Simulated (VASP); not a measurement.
SiGe, 4 atoms in the cell. Symmetry: P6_3mc, No. 186, hexagonal system. The conventional cell has a = 3.745 Å, b = 3.745 Å, c = 5.928 Å, α = 90.00°, β = 90.00°, γ = 120.00°. Si (site symmetry 3m) has 4 Ge at 2.22 to 2.29 Å within 2.9 Å. Ge (site symmetry 3m) has 4 Si at 2.22 to 2.29 Å within 2.9 Å. 

```yaml
Program: VASP 6.6.1
Task: single point
Functional: PBEsol
Potentials_or_basis: VASP PAW PBE potentials, release 64 (Si, Ge_d)
Cutoff: 500 eV
k_mesh: 12 × 12 × 6
Occupations: methfessel-paxton, width 0.03 eV
Spin: no spin polarisation
Dipole_correction: no
Further_INCAR_settings: ALGO = Normal; EDIFF = 1e-06; NBANDS = 26
```

Potentials or basis: VASP PAW PBE potentials, release 64 (Si, Ge_d).

The run is started by

```console
$ cat potpaw_PBE.64/Si/POTCAR potpaw_PBE.64/Ge_d/POTCAR > POTCAR
$ mpirun -np 1 vasp_std > vasp.out
```

Hardware: 1 thread of Intel Xeon 8481C (shared host).

Problem. How long does it take, and how much memory?

Solution. It took 93 s on 1 thread of Intel Xeon 8481C (shared host), peak memory 0.25 GiB. Counts: scf iterations 12, k points 76.
